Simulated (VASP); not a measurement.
# GaAs in VASP: relaxation of the atoms with PBEsol

Aim: the relaxation of the atoms of GaAs with PBEsol.

Program: VASP 6.6.1. These are calculated values, not measurements. Logs are shortened: lines on timing, memory, paths and dates and some standing lists are left out, and cuts for length are marked.

## 1. The cell of the first run

The cell holds a slab with vacuum, 8 atoms: a = 4.001 Å, b = 5.658 Å, c = 23.002 Å, α = 90.00°, β = 90.00°, γ = 90.00°.

## 2. Relaxation of the atoms, PBEsol

File INCAR:

```
SYSTEM = GaAs
ALGO = Normal
DIPOL = 0.5 0.5 0.500
EDIFF = 1E-7
EDIFFG = -0.03
ENCUT = 520
GGA = PS
IBRION = 2
IDIPOL = 3
ISIF = 2
ISMEAR = 0
KPAR = 4
LASPH = .TRUE.
LCHARG = .FALSE.
LDIPOL = .TRUE.
LREAL = .FALSE.
LWAVE = .FALSE.
NELM = 80
NSW = 90
PREC = Accurate
SIGMA = 0.05
```

File KPOINTS:

```
k-points
0
G
  7 5 1
  0 0 0
```

File POSCAR:

```
GaAs
1.0
    4.0010046533      0.0000000000      0.0000000000
    0.0000000000      5.6582750437      0.0000000000
    0.0000000000      0.0000000000     23.0015069799
Ga As
4 4
Selective dynamics
Direct
    0.5000000000      0.5000000000      0.3695410047  F F F
    0.0000000000      0.0000000000      0.4565136682  F F F
    0.5000000000      0.5000000000      0.5434863318  T T T
    0.0000000000      0.0000000000      0.6304589953  T T T
    0.0000000000      0.2500000000      0.3695410047  F F F
    0.5000000000      0.7500000000      0.4565136682  F F F
    0.0000000000      0.2500000000      0.5434863318  T T T
    0.5000000000      0.7500000000      0.6304589953  T T T
```

Potentials or basis: VASP PAW PBE potentials, release 64 (Ga_d, As).

Started as:

```
$ cat potpaw_PBE.64/Ga_d/POTCAR potpaw_PBE.64/As/POTCAR > POTCAR
$ mpirun -np 4 vasp_std > vasp.out
```

OUTCAR:

```text
SYSTEM = GaAs
   EDIFF = 1E-7
   EDIFFG = -0.03
   ENCUT = 520
   GGA = PS
   IBRION = 2
   ISIF = 2
   ISMEAR = 0
   LASPH = .TRUE.
   LREAL = .FALSE.
   NELM = 80
   NSW = 90
   PREC = Accurate

 ion  position               nearest neighbor table
   1  0.500  0.500  0.370-   6 2.45   5 2.45   5 2.45
   2  0.000  0.000  0.457-   5 2.45   6 2.45   6 2.45   7 2.45
   3  0.500  0.500  0.543-   8 2.45   7 2.45   7 2.45   6 2.45
   4  0.000  0.000  0.630-   7 2.45   8 2.45   8 2.45
   5  0.000  0.250  0.370-   2 2.45   1 2.45   1 2.45
   6  0.500  0.750  0.457-   1 2.45   2 2.45   2 2.45   3 2.45
   7  0.000  0.250  0.543-   4 2.45   3 2.45   3 2.45   2 2.45
   8  0.500  0.750  0.630-   3 2.45   4 2.45   4 2.45

  LATTYP: Found a simple orthorhombic cell.
 ALAT       =     4.0010046533
 B/A-ratio  =     1.4142135623
 C/A-ratio  =     5.7489328239

  Lattice vectors:

 A1 = (   4.0010046533,   0.0000000000,   0.0000000000)
 A2 = (   0.0000000000,   5.6582750437,   0.0000000000)
 A3 = (   0.0000000000,   0.0000000000,  23.0015069799)

Analysis of symmetry for initial positions (statically):
=====================================================================
 Subroutine PRICEL returns:
 Original cell was already a primitive cell.

 Routine SETGRP: Setting up the symmetry group for a
 simple orthorhombic supercell.

 Subroutine GETGRP returns: Found  4 space group operations
 (whereof  2 operations were pure point group operations)
 out of a pool of  8 trial point group operations.

The static configuration has the point symmetry C_1h.
 The point group associated with its full space group is C_2v.

Analysis of symmetry for dynamics (positions and initial velocities):
=====================================================================
 Subroutine PRICEL returns:
 Original cell was already a primitive cell.

 Routine SETGRP: Setting up the symmetry group for a
 simple orthorhombic supercell.

 Subroutine GETGRP returns: Found  4 space group operations
 (whereof  2 operations were pure point group operations)
 out of a pool of  8 trial point group operations.

The dynamic configuration has the point symmetry C_1h.
 The point group associated with its full space group is C_2v.

Analysis of constrained symmetry for selective dynamics:
=====================================================================
 Subroutine PRICEL returns:
[... 137 lines left out ...]
   LEPSILON=     F    determine dielectric tensor
   LRPA    =     F    only Hartree local field effects (RPA)
 conjugate gradient relaxation of ions
 non-spin polarized calculation
 Gauss-broadening in eV      SIGMA  =   0.05
  energy-cutoff  :      520.00
  volume of cell :      520.73
 maximum number of plane-waves:     14053
 NGX is ok and might be reduce to    30

--------------------------------------- Ionic step        1  -------------------------------------------

 number of electron      72.0000038 magnetization

 Free energy of the ion-electron system (eV)
  ---------------------------------------------------
  ext. energy  EPLUGINS =         0.00000000
  ---------------------------------------------------
  free energy    TOTEN  =       -33.14758958 eV

  energy without entropy =      -33.14758958  energy(sigma->0) =      -33.14758958

------------------------ aborting loop because EDIFF is reached ----------------------------------------

  FORCE on cell =-STRESS in cart. coord.  units (eV):
  Direction    XX          YY          ZZ          XY          YZ          ZX
  --------------------------------------------------------------------------------------
  -------------------------------------------------------------------------------------
  Total       -1.5671847     -1.6133570      0.7117430      0.0000000     -0.0000059      0.0000000
  in kB       -4.8219352     -4.9639987      2.1899004      0.0000000     -0.0000181      0.0000000
  external PRESSURE =      -2.5320112 kB  Pullay stress =       0.0000000 kB
[... 107 lines left out ...]
  FREE ENERGIE OF THE ION-ELECTRON SYSTEM (eV)
  ---------------------------------------------------
  free  energy   TOTEN  =       -33.4892924503 eV

  energy  without entropy=      -33.4892924503  energy(sigma->0) =      -33.48929245

 dipolmoment           0.000000      0.000000     -0.000134 electrons x Angstroem

 vacuum level on the upper side and lower side of the slab       (xc-potential included)         0.000        -0.019

[... ionic steps 4 to 14 ...]

--------------------------------------- Ionic step       15  -------------------------------------------

 number of electron      72.0000011 magnetization

------------------------ aborting loop because EDIFF is reached ----------------------------------------
[... 79 lines left out ...]
--------------------------------------- Ionic step       17  -------------------------------------------

 number of electron      72.0000012 magnetization

 dipolmoment           0.000000      0.000000      0.000919 electrons x Angstroem

 Free energy of the ion-electron system (eV)
  ---------------------------------------------------
  ext. energy  EPLUGINS =         0.00000000
  ---------------------------------------------------
  free energy    TOTEN  =       -33.70292832 eV

  energy without entropy =      -33.70292832  energy(sigma->0) =      -33.70292832

 E-fermi :  -1.6550     XC(G=0):  -4.0302

 val. band max:       -1.9053945909   @ k =   0.0000   0.0000   0.0000
 cond. band min:      -1.2817702895   @ k =   0.0000   0.4000   0.0000
 fundamental gap:      0.6236243014
 Fermi energy:        -1.6550314312

 k-point     1 :       0.0000    0.0000    0.0000
  band No.  band energies     occupation
      1     -16.8033      2.00000
      2     -16.7365      2.00000
      3     -16.7183      2.00000
      4     -16.7113      2.00000
      5     -16.6909      2.00000
      6     -16.6750      2.00000
[... 541 lines left out ...]
     42       2.3536      0.00000
     43       2.4951      0.00000

------------------------ aborting loop because EDIFF is reached ----------------------------------------

 vacuum level on the upper side and lower side of the slab       (xc-potential included)        -0.075        -0.078

  FORCE on cell =-STRESS in cart. coord.  units (eV):
  Direction    XX          YY          ZZ          XY          YZ          ZX
  --------------------------------------------------------------------------------------
  -------------------------------------------------------------------------------------
  Total       -1.6597604     -1.2430277      0.2093723      0.0000000      1.4602976      0.0000000
  in kB       -5.1067733     -3.8245646      0.6441995      0.0000000      4.4930635      0.0000000
  external PRESSURE =      -2.7623795 kB  Pullay stress =       0.0000000 kB
[... 23 lines left out ...]
  FREE ENERGIE OF THE ION-ELECTRON SYSTEM (eV)
  ---------------------------------------------------
  free  energy   TOTEN  =       -33.7029283235 eV

  energy  without entropy=      -33.7029283235  energy(sigma->0) =      -33.70292832

 reached required accuracy - stopping structural energy minimisation

 vacuum level on the upper side and lower side of the slab         2.894         2.889
```

It took 25 min on 4 MPI ranks of Intel Xeon Platinum 8124M at 3.00GHz (Skylake/Cascade Lake), shared host; peak memory 0.71 GiB.

What came out:

```
Free energy               : -33.7029 eV
Energy gained by relaxing : 69.4 meV/atom
Ionic steps               : 17
Band gap on the k mesh    : 0.62 eV (least direct gap 0.69 eV)
```

The path:
```
step  energy change (eV)  largest force on free atoms (eV/Å)  pressure (GPa)
   1              0.0000                              1.4147           -0.25
   2             -0.1620                              1.1397           -0.24
   3             -0.3417                              1.0100           -0.22
   4             -0.4606                              0.6350           -0.30
   5             -0.5295                              0.4005           -0.40
   6             -0.5425                              0.1683           -0.41
   7             -0.5433                              0.2297           -0.42
   8             -0.5472                              0.1321           -0.40
   9             -0.5472                              0.1416           -0.40
  10             -0.5492                              0.0821           -0.37
  11             -0.5493                              0.1084           -0.36
  12             -0.5513                              0.1002           -0.34
  13             -0.5532                              0.0850           -0.30
  14             -0.5534                              0.0925           -0.29
  15             -0.5548                              0.0558           -0.27
  16             -0.5550                              0.0667           -0.26
  17             -0.5553                              0.0218           -0.28
```

Final structure:
```xyz
8
Lattice="4.0010 0.0000 0.0000 0.0000 5.6583 0.0000 0.0000 0.0000 23.0015" Properties=species:S:1:pos:R:3 pbc="T T T"
Ga    2.0005    2.8291    8.5000
Ga    0.0000    0.0000   10.5005
Ga    2.0005    2.8646   12.6155
Ga    0.0000    5.3169   14.0839
As    0.0000    1.4146    8.5000
As    2.0005    4.2437   10.5005
As    0.0000    1.4650   12.5020
As    2.0005    4.1117   14.7356
```

Caveat: semilocal functionals underestimate gaps, and a narrow one can read as zero; the PAW data sets were made with another functional, which shifts forces and pressure a little.
